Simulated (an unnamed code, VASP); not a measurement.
## KNbO2 in VASP and in the unnamed code

File INCAR:

```
ALGO     = Normal         # electronic algorithm
EDIFF    = 1E-6           # SCF threshold, eV
ENCUT    = 520            # plane-wave cutoff, eV
GGA      = PE             # functional
ISIF     = 2              # what is computed and relaxed
ISMEAR   = 0              # smearing method
ISPIN    = 2              # spin polarisation
LASPH    = T              # aspherical terms in the spheres
LCHARG   = F              # write CHGCAR
LMAXMIX  = 4              # l up to which the mixer works
LORBIT   = 11             # projections on sites
LREAL    = F              # projectors in reciprocal space
LWAVE    = F              # write WAVECAR
MAGMOM   = 0.03 0.41 -0.03 -0.03 # initial moments
NBANDS   = 29             # bands
NELM     = 150            # most SCF steps
PREC     = Accurate       # precision mode
SIGMA    = 0.1            # smearing width, eV
```

KPOINTS

```
k-points
0
Gamma
  6 6 6
```

File POSCAR:

```
KNbO2
1.0
   -2.1442149400      2.2975117300      3.5595229300
    2.1442149400     -2.2975117300      3.5595229300
    2.1442149400      2.2975117300     -3.5595229300
K Nb O
1 1 2
Direct
    0.5000000000      0.5000000000      0.0000000000
    0.0000000000      0.0000000000      0.0000000000
    0.3462627900      0.0000000000      0.3462627900
    0.6537372100      0.0000000000      0.6537372100
```

Input for the unnamed code:

```yaml
crystal:
  lattice:
    - [-2.14421494, 2.29751173, 3.55952293]
    - [2.14421494, -2.29751173, 3.55952293]
    - [2.14421494, 2.29751173, -3.55952293]
  atoms:
    - { symbol: K, position: [0.5, 0.5, 0.0] }
    - { symbol: Nb, position: [0.0, 0.0, 0.0] }
    - { symbol: O, position: [0.34626279, 0.0, 0.34626279] }
    - { symbol: O, position: [0.65373721, 0.0, 0.65373721] }
basis:
  ecutwfc: 420
kpoints:
  mp_grid: { grid: [6, 6, 6] }
hamiltonian:
  xc: pbe
scf:
  occupations: { method: gaussian, width: 0.1 }
  lower_state_search: "off"
output:
  forces: true
  stress: true
  eigenvalues: true
  populations: true
magnetization:
  spin_polarized: true
```

Alike in both runs: task single point; functional PBE; k mesh 6 × 6 × 6; occupations gaussian, width 0.1 eV; collinear spin.

```csv
,VASP,unnamed code
version,VASP 6.6.1,unnamed code
potentials or method,"VASP PAW PBE potentials, release 64 (K_sv, Nb_sv, O)","scalar-relativistic, plane waves, PAW"
plane-wave cutoff (eV),520,420
valence electrons in the cell,34,34
```

```tsv
	VASP	unnamed code	unnamed code less VASP
gap on the k mesh at the Fermi level (eV)	none	none	-
rms of the force components (eV/Å)	3.693	3.616	-0.0770
net moment per atom (μB)	0.48	0.48	+0.002
size of the moment on the site where the two differ most (μB)	1.22	0.38	-0.840
```

Site moments also hang on the region over which each program counts them. Atom by atom the forces differ by 0.077 eV/Å (rms over components). A gap of «none» marks a metal or a gap that the smearing closes. The unnamed code's warnings: no starting moments.

Run times:

|  | VASP | unnamed code |
| --- | --- | --- |
| wall time | not given | 5.7 s |
| run on | 1 core | 1 thread |
| processor | Intel Xeon Platinum 8488C (Sapphire Rapids) | Intel Xeon 6975P-C (Granite Rapids) |
| launch command | `mpirun -np 1 vasp_std > vasp.out` | `dft run input.yaml --threads 1 --pin off --max-ram 2560MiB --backend cpu --events-out ev --progress --plain --runs-dir out` |

Each run was timed once on a host shared with other jobs, which can slow it. A time includes anything else that the run computed. The unnamed code was a development build.
